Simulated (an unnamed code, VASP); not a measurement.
Sr in VASP and in the unnamed code

INCAR

```
PREC = Accurate
ENCUT = 500
EDIFF = 1E-6
ISMEAR = 1
SIGMA = 0.1
LREAL = False
LASPH = True
NELM = 120
ALGO = Normal
ISIF = 2
LWAVE = False
LCHARG = False
GGA = CA
NBANDS = 11
GGA_COMPAT = False
```

File KPOINTS:

```
Automatic mesh
0
Gamma
  9 9 9
```

Contents of POSCAR:

```
Sr
1.0
    0.0000000000      2.9028949114      2.9028949114
    2.9028949114      0.0000000000      2.9028949114
    2.9028949114      2.9028949114      0.0000000000
Sr
1
Direct
    0.0000000000      0.0000000000      0.0000000000
```

Input for the unnamed code:

```yaml
crystal:
  lattice:
    - [0.0, 2.9028949114, 2.9028949114]
    - [2.9028949114, 0.0, 2.9028949114]
    - [2.9028949114, 2.9028949114, 0.0]
  atoms:
    - { symbol: Sr, position: [0.0, 0.0, 0.0] }
hamiltonian:
  xc: lda
  pseudopotentials:
    kind: paw
    paw:
      Sr: "pseudopotentials/Sr.paw"
basis:
  ecutwfc: 420
  fft_grid_basis: typed
kpoints:
  mp_grid: { grid: [9, 9, 9], shift: [0, 0, 0] }
magnetization:
  spin_polarized: false
scf:
  occupations: { method: cold, width: 0.1 }
  lower_state_search: "off"
output:
  stress: true
```

Alike in both runs: task single point; functional LDA; k mesh 9 × 9 × 9; no spin polarisation.

```csv
,VASP,unnamed code
version,VASP 6.6.1,unnamed code
potentials or method,"VASP PAW LDA potentials, release 64 (Sr_sv), cutoff 500 eV","plane waves (420 eV) with PAW, scalar-relativistic"
occupations,"methfessel-paxton of order 1, width 0.1 eV","cold, width 0.1 eV"
valence electrons in the cell,10,10
```

The unnamed code gave:

```
pressure (GPa) : -0.1
```

**Question.** Which values does VASP return?

**Answer.** Pressure (GPa): 0.0.

LDA's correlation is that of Perdew and Zunger in VASP and of Perdew and Wang (1992) in the unnamed code. The unnamed code's warnings: smearing energy in gap.

Run times:

- unnamed code: 0.63 s of wall time on 2 threads of an Arm Neoverse V1, started by `dft run input.yaml --threads 2 --pin off --max-ram 5120MiB --backend cpu --events-out ev --progress --plain --runs-dir out`.

Each run was timed once on a shared host, so it is rough. A run may also have computed things that aren't shown. The unnamed code was a development build. These times show the scale of the cost.
